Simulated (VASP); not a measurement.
# CSO in VASP: further runs

CSO is run at these levels: PBE; tasks: single point.

Program: VASP 6.6.1. These are calculated values, not measurements. Logs are shortened: lines on timing, memory, paths and dates and some standing lists are left out, and cuts for length are marked.

### 1 The cell of the first run

The cell holds a disordered packing, 18 atoms: a = 7.926 Å, b = 7.926 Å, c = 7.926 Å, α = 90.00°, β = 90.00°, γ = 90.00°.

### 2 Single point, PBE

INCAR reads:

```
SYSTEM = CSO
ALGO = Normal
EDIFF = 1E-7
ENCUT = 520
GGA = PE
ISIF = 2
ISMEAR = -1
LASPH = .TRUE.
LCHARG = .FALSE.
LREAL = Auto
LWAVE = .FALSE.
NBANDS = 63
NELM = 60
PREC = Accurate
SIGMA = 0.02
```

KPOINTS reads:

```
k-points
0
G
  1 1 1
  0 0 0
```

POSCAR reads:

```
CSO
1.0
    7.9264080000      0.0000000000      0.0000000000
    0.0000000000      7.9264080000      0.0000000000
    0.0000000000      0.0000000000      7.9264080000
O C S
6 6 6
Direct
    0.0978238204      0.4530030232      0.3506580300
    0.6774030318      0.4664786901      0.3062793087
    0.5145712982      0.2082765791      0.6829046982
    1.0274964667      0.8230515529      0.0653495596
    0.2220925426      1.0335778238      0.3841860054
    0.8085455720      0.8578314481      0.5036896002
    0.0506594575      0.4050424297      0.4817447019
    0.5779582691      0.5644949419      0.2589135028
    0.4488016371      0.2244258173      0.8138630102
    0.9499726687      0.9471899713      0.0835977685
    0.2192360266      0.9468139157      0.5033920403
    0.7448853339      0.8000816495      0.6233418833
   -0.0123572452      0.3419045243      0.6581718834
    0.4441093874      0.6953464647      0.1960073139
    0.3597871279      0.2464338070      0.9888037754
    0.8463168826      1.1132366120      0.1092041988
    0.2160283707      0.8310113665      0.6631258720
    0.6607014519      0.7226767828      0.7843635472
```

Potentials or basis: VASP PAW PBE potentials, release 64 (O, C, S).

On the command line:

```sh
$ cat potpaw_PBE.64/O/POTCAR potpaw_PBE.64/C/POTCAR potpaw_PBE.64/S/POTCAR > POTCAR
$ mpirun -np 1 vasp_gam > vasp.out
```

OUTCAR:

```text
SYSTEM = CSO
   EDIFF = 1E-7
   ENCUT = 520
   GGA = PE
   ISIF = 2
   ISMEAR = -1
   LASPH = .TRUE.
   LREAL = Auto
   NELM = 60
   PREC = Accurate

 ion  position               nearest neighbor table
   1  0.098  0.453  0.351-   7 1.17
   2  0.677  0.466  0.306-   8 1.17
   3  0.515  0.208  0.683-   9 1.17
   4  0.027  0.823  0.065-  10 1.17
   5  0.222  0.034  0.384-  11 1.17
   6  0.809  0.858  0.504-  12 1.17
   7  0.051  0.405  0.482-   1 1.17  13 1.57
   8  0.578  0.564  0.259-   2 1.17  14 1.57
   9  0.449  0.224  0.814-   3 1.17  15 1.57
  10  0.950  0.947  0.084-   4 1.17  16 1.56
  11  0.219  0.947  0.503-   5 1.17  17 1.56
  12  0.745  0.800  0.623-   6 1.17  18 1.57
  13  0.988  0.342  0.658-   7 1.57
  14  0.444  0.695  0.196-   8 1.57
  15  0.360  0.246  0.989-   9 1.57
  16  0.846  0.113  0.109-  10 1.56
  17  0.216  0.831  0.663-  11 1.56
  18  0.661  0.723  0.784-  12 1.57

  LATTYP: Found a simple cubic cell.
 ALAT       =     7.9264080000

  Lattice vectors:

 A1 = (   7.9264080000,   0.0000000000,   0.0000000000)
 A2 = (   0.0000000000,   7.9264080000,   0.0000000000)
 A3 = (   0.0000000000,   0.0000000000,   7.9264080000)

Analysis of symmetry for initial positions (statically):
=====================================================================
 Subroutine PRICEL returns:
 Original cell was already a primitive cell.

 Routine SETGRP: Setting up the symmetry group for a
 simple cubic supercell.

 Subroutine GETGRP returns: Found  1 space group operations
 (whereof  1 operations were pure point group operations)
 out of a pool of 48 trial point group operations.

The static configuration has the point symmetry C_1 .

Analysis of symmetry for dynamics (positions and initial velocities):
=====================================================================
 Subroutine PRICEL returns:
 Original cell was already a primitive cell.

 Routine SETGRP: Setting up the symmetry group for a
 simple cubic supercell.

 Subroutine GETGRP returns: Found  1 space group operations
 (whereof  1 operations were pure point group operations)
 out of a pool of 48 trial point group operations.

The dynamic configuration has the point symmetry C_1 .

 Subroutine INISYM returns: Found  1 space group operations
 (whereof  1 operations are pure point group operations),
 and found     1 'primitive' translations

----------------------------------------------------------------------------------------

                                     Primitive cell

  volume of cell :     497.9999

  direct lattice vectors                    reciprocal lattice vectors
     7.926408000  0.000000000  0.000000000     0.126160551  0.000000000  0.000000000
     0.000000000  7.926408000  0.000000000     0.000000000  0.126160551  0.000000000
     0.000000000  0.000000000  7.926408000     0.000000000  0.000000000  0.126160551

  length of vectors
     7.926408000  7.926408000  7.926408000     0.126160551  0.126160551  0.126160551

  position of ions in fractional coordinates (direct lattice)
     0.097823820  0.453003023  0.350658030
     0.677403032  0.466478690  0.306279309
     0.514571298  0.208276579  0.682904698
     0.027496467  0.823051553  0.065349560
     0.222092543  0.033577824  0.384186005
     0.808545572  0.857831448  0.503689600
[... 10 lines left out ...]
     0.216028371  0.831011367  0.663125872
     0.660701452  0.722676783  0.784363547

  ion indices of the primitive-cell ions
   primitive index   ion index
                 1           1
                 2           2
                 3           3
                 4           4
                 5           5
                 6           6
[... 10 lines left out ...]
                17          17
                18          18

----------------------------------------------------------------------------------------

 KPOINTS: k-points

Automatic generation of k-mesh.
 Grid dimensions read from file:
 generate k-points for:    1    1    1

 Generating k-lattice:

  Cartesian coordinates                     Fractional coordinates (reciprocal lattice)
     0.126160551  0.000000000  0.000000000     1.000000000  0.000000000  0.000000000
     0.000000000  0.126160551  0.000000000     0.000000000  1.000000000  0.000000000
     0.000000000  0.000000000  0.126160551     0.000000000  0.000000000  1.000000000

  Length of vectors
     0.126160551  0.126160551  0.126160551

  Shift w.r.t. Gamma in fractional coordinates (k-lattice)
     0.000000000  0.000000000  0.000000000

 Subroutine IBZKPT returns following result:
 ===========================================

 Found      1 irreducible k-points:

 Following reciprocal coordinates:
            Coordinates               Weight
  0.000000  0.000000  0.000000      1.000000
   k-points           NKPTS =      1   k-points in BZ     NKDIM =      1   number of bands    NBANDS=     63
   number of dos      NEDOS =    301   number of ions     NIONS =     18
   total plane-waves  NPLWV = 216000
   dimension x,y,z NGX =    60 NGY =   60 NGZ =   60
   dimension x,y,z NGXF=   120 NGYF=  120 NGZF=  120
   ions per type =               6   6   6
   NGX,Y,Z   is equivalent  to a cutoff of  12.58, 12.58, 12.58 a.u.
   NGXF,Y,Z  is equivalent  to a cutoff of  25.17, 25.17, 25.17 a.u.
 SYSTEM =  CSO
   PREC   = accura    normal or accurate (medium, high low for compatibility)
   ISTART =      0    job   : 0-new  1-cont  2-samecut
   ICHARG =      2    charge: 1-file 2-atom 10-const
   ISPIN  =      1    spin polarized calculation?
   LNONCOLLINEAR =      F non collinear calculations
   LSORBIT =      F    spin-orbit coupling
   LASPH  =      T    aspherical Exc in radial PAW
   ENCUT  =  520.0 eV  38.22 Ry    6.18 a.u.  14.74 14.74 14.74*2*pi/ulx,y,z
   NELM   =     60;   NELMIN=  2; NELMDL= -5     # of ELM steps
   EDIFF  = 0.1E-06   stopping-criterion for ELM
   LREAL  =      T    real-space projection
   EDIFFG = 0.1E-05   stopping-criterion for IOM
   NSW    =      0    number of steps for IOM
   IBRION =     -1    ionic relax: 0-MD 1-quasi-New 2-CG
   NFREE  =      0    steps in history (QN), initial steepest desc. (CG)
   ISIF   =      2    stress and relaxation
   ISYM   =      2    0-nonsym 1-usesym 2-fastsym
   POTIM  = 0.5000    time-step for ionic-motion
   TEBEG  =    0.0;   TEEND  =   0.0 temperature during run
   PSTRESS=    0.0 pullay stress
   NELECT =      96.0000    total number of electrons
   NUPDOWN=      -1.0000    fix difference up-down
   EMIN   =  10.00;   EMAX   =-10.00  energy-range for DOS
   EFERMI =   0.00;   METHOD = LEGACY
   ISMEAR =    -1;   SIGMA  =   0.02  broadening in eV -4-tet -1-fermi 0-gaus
   EFERMI_NEDOS =   21; number of points for ismear=-14 and -15
   IALGO  =     38    algorithm
   IMIX   =      4    mixing-type and parameters
     AMIX     =   0.40;   BMIX     =  1.00
     AMIX_MAG =   1.60;   BMIX_MAG =  1.00
  volume/ion in A,a.u.               =      27.67       186.70
  Fermi-wavevector in a.u.,A,eV,Ry     =   0.945705  1.787122 12.168467  0.894357
  Thomas-Fermi vector in A             =   2.073632
   LORBIT       =      0    0 simple, 1 ext, 2 COOP (PROOUT), +10 PAW based schemes
   GGA     = PE    functional components
   LHFCALC =     F    Hartree Fock is set to
   AEXX    =    0.0000 exact exchange contribution
   IVDW    =     0    specifies the selected vdW correction
   LEPSILON=     F    determine dielectric tensor
   LRPA    =     F    only Hartree local field effects (RPA)
 non-spin polarized calculation
  energy-cutoff  :      520.00
  volume of cell :      498.00
 maximum number of plane-waves:      6699
 NGX is ok and might be reduce to    60
   NGX = 29   NGY = 29   NGZ = 29

 number of electron      95.9999989 magnetization

 Free energy of the ion-electron system (eV)
  ---------------------------------------------------
  ext. energy  EPLUGINS =         0.00000000
  ---------------------------------------------------
  free energy    TOTEN  =      -119.19316571 eV

  energy without entropy =     -119.19316571  energy(sigma->0) =     -119.19316571

 E-fermi :  -2.4173     XC(G=0):  -6.3566

 val. band max:       -2.9492022706   @ k =   0.0000   0.0000   0.0000
 cond. band min:       1.9126463184   @ k =   0.0000   0.0000   0.0000
 fundamental gap:      4.8618485890
 Fermi energy:        -2.4172748354

 k-point     1 :       0.0000    0.0000    0.0000
  band No.  band energies     occupation
      1     -24.4397      2.00000
      2     -24.4159      2.00000
      3     -24.3799      2.00000
      4     -24.3640      2.00000
      5     -24.2960      2.00000
      6     -24.2500      2.00000
[... 52 lines left out ...]
     59       2.4530      0.00000
     60       2.4759      0.00000
 [bands above 60 left out]

------------------------ aborting loop because EDIFF is reached ----------------------------------------

  FORCE on cell =-STRESS in cart. coord.  units (eV):
  Direction    XX          YY          ZZ          XY          YZ          ZX
  --------------------------------------------------------------------------------------
  -------------------------------------------------------------------------------------
  Total        1.7132609      1.1353079      1.6726838     -0.2578255     -0.2340375     -0.1593794
  in kB        5.5119443      3.6525400      5.3813987     -0.8294825     -0.7529512     -0.5127592
  external PRESSURE =       4.8486277 kB  Pullay stress =       0.0000000 kB

 VOLUME and BASIS-vectors are now :
 -----------------------------------------------------------------------------
  energy-cutoff  :      520.00
  volume of cell :      498.00
      direct lattice vectors                 reciprocal lattice vectors
     7.926408000  0.000000000  0.000000000     0.126160551  0.000000000  0.000000000
     0.000000000  7.926408000  0.000000000     0.000000000  0.126160551  0.000000000
     0.000000000  0.000000000  7.926408000     0.000000000  0.000000000  0.126160551

 POSITION                                       TOTAL-FORCE (eV/Angst)
 -----------------------------------------------------------------------------------
      0.77539      3.59069      2.77946         0.224730      0.216489     -0.604140
      5.36937      3.69750      2.42769         0.459983     -0.453405      0.216377
      4.07870      1.65089      5.41298         0.312574     -0.077558     -0.617938
      0.21795      6.52384      0.51799         0.352932     -0.573119     -0.080511
      1.76040      0.26615      3.04522         0.020821      0.397677     -0.548822
      6.40886      6.79952      3.99245         0.306276      0.266164     -0.576326
[... 10 lines left out ...]
      1.71233      6.58694      5.25621         0.004386      0.168614     -0.230171
      5.23699      5.72823      6.21719         0.120582      0.115915     -0.235931
 -----------------------------------------------------------------------------------
    total drift:                               -0.003794     -0.005717      0.001558

  FREE ENERGIE OF THE ION-ELECTRON SYSTEM (eV)
  ---------------------------------------------------
  free  energy   TOTEN  =      -119.1931657057 eV

  energy  without entropy=     -119.1931657057  energy(sigma->0) =     -119.19316571
```

Wall time 2.1 min (1 thread of Intel Xeon 8259CL, shared host); peak memory 0.44 GiB.

What came out:

* Free energy: -119.1932 eV
* Pressure: 0.5 GPa
* Largest force: 1.001 eV/Å

Forces in eV/Å, atoms in the order of the input:
```
O    0.225  0.216 -0.604
O    0.460 -0.453  0.216
O    0.313 -0.078 -0.618
O    0.353 -0.573 -0.081
O    0.021  0.398 -0.549
O    0.306  0.266 -0.576
C   -0.318 -0.306  0.843
C   -0.663  0.637 -0.306
C   -0.436  0.106  0.860
C   -0.496  0.824  0.127
C   -0.021 -0.572  0.785
C   -0.422 -0.396  0.816
S    0.092  0.096 -0.259
S    0.197 -0.187  0.094
S    0.123 -0.027 -0.244
S    0.142 -0.236 -0.038
S    0.004  0.169 -0.230
S    0.121  0.116 -0.236
```

Levels at points of the mesh, in eV from the Fermi level:
| k point | band 45 | band 46 | band 47 | band 48 | band 49 | band 50 | band 51 | band 52 |
| --- | --- | --- | --- | --- | --- | --- | --- | --- |
| (0.00, 0.00, 0.00) | -0.65 | -0.60 | -0.58 | -0.53 | 4.33 | 4.44 | 4.50 | 4.55 |

Caveat: the k points lie up to 0.79 Å⁻¹ apart.

### 3 Single point, PBE

INCAR reads:

```
SYSTEM = CSO
ALGO = Normal
EDIFF = 1E-6
ENCUT = 520
GGA = PE
ISIF = 2
ISMEAR = -1
LASPH = .True.
LCHARG = .False.
LREAL = Auto
LWAVE = .False.
NBANDS = 63
NELM = 60
PREC = Accurate
SIGMA = 0.02
```

KPOINTS reads:

```
k-points
0
Gamma
  1 1 1
  0 0 0
```

POSCAR reads:

```
CSO
1.0
    7.9264080000      0.0000000000      0.0000000000
    0.0000000000      7.9264080000      0.0000000000
    0.0000000000      0.0000000000      7.9264080000
O C S
6 6 6
Direct
    0.1806997571      0.4372724694      0.4950287697
    0.7219916007      0.5568095914      0.2659212092
    0.6189436628      0.2449154775      0.7143967356
    0.9558427979      0.7966029505      0.1354711996
    0.1397985065      1.0160466128      0.4023007647
    0.7728216867      0.9488030392      0.5660193116
    0.0531640562      0.4263848139      0.5809567209
    0.5805151589      0.5806287034      0.2845803547
    0.5218000386      0.2514884422      0.8200814291
    0.9026030454      0.9383821777      0.1207608793
    0.1362786271      0.9212874230      0.5224939216
    0.7102334374      0.8402923493      0.6452229055
   -0.1137463527      0.3783176440      0.6774821584
    0.3933812138      0.6447056472      0.2823094648
    0.3823421656      0.2830790441      0.9625923874
    0.8486820260      1.1288341453      0.1418170753
    0.1401643721      0.7955053537      0.6639198992
    0.6148434448      0.7384050884      0.7698569137
```

Potentials or basis: VASP PAW PBE potentials, release 64 (O, C, S).

On the command line:

```sh
$ cat potpaw_PBE.64/O/POTCAR potpaw_PBE.64/C/POTCAR potpaw_PBE.64/S/POTCAR > POTCAR
$ mpirun -np 1 vasp_gam > vasp.out
```

Wall time 98 s (1 thread of Intel Xeon 8259CL, shared host); peak memory 0.46 GiB.

It converged, with:

| Quantity | Value |
| --- | --- |
| Free energy | -117.4662 eV |
| Pressure | 1.4 GPa |
| Largest force | 5.858 eV/Å |

Forces on the atoms (eV/Å):
```
O   -2.995 -0.141  2.170
O    3.079 -1.256  0.110
O    1.658 -1.039 -2.743
O   -1.023  2.301 -0.916
O   -0.027 -1.590  2.445
O    0.580 -0.242 -0.922
C    2.370 -0.742 -1.852
C   -3.204  1.611 -0.484
C   -4.127  1.001  4.035
C    1.031 -1.312  1.343
C    0.260  3.511 -4.569
C    1.296  3.201 -1.789
S    1.699  0.907 -0.462
S    0.268 -0.286  0.151
S    1.135 -0.494 -1.040
S   -0.013 -0.872 -0.619
S    0.128 -1.607  2.419
S   -2.115 -2.952  2.724
```

Stress tensor (GPa, compression positive):
```
 2.40  1.32 -0.82
 1.32  0.53 -1.04
-0.82 -1.04  1.38
```

Levels at points of the mesh, in eV from the Fermi level:
```tsv
k point	band 44	band 45	band 46	band 47	band 48	band 49	band 50	band 51	band 52	band 53
(0.00, 0.00, 0.00)	-0.91	-0.79	-0.79	-0.73	-0.57	3.73	3.88	3.93	4.07	4.20
```

Caveat: the k points lie up to 0.79 Å⁻¹ apart.
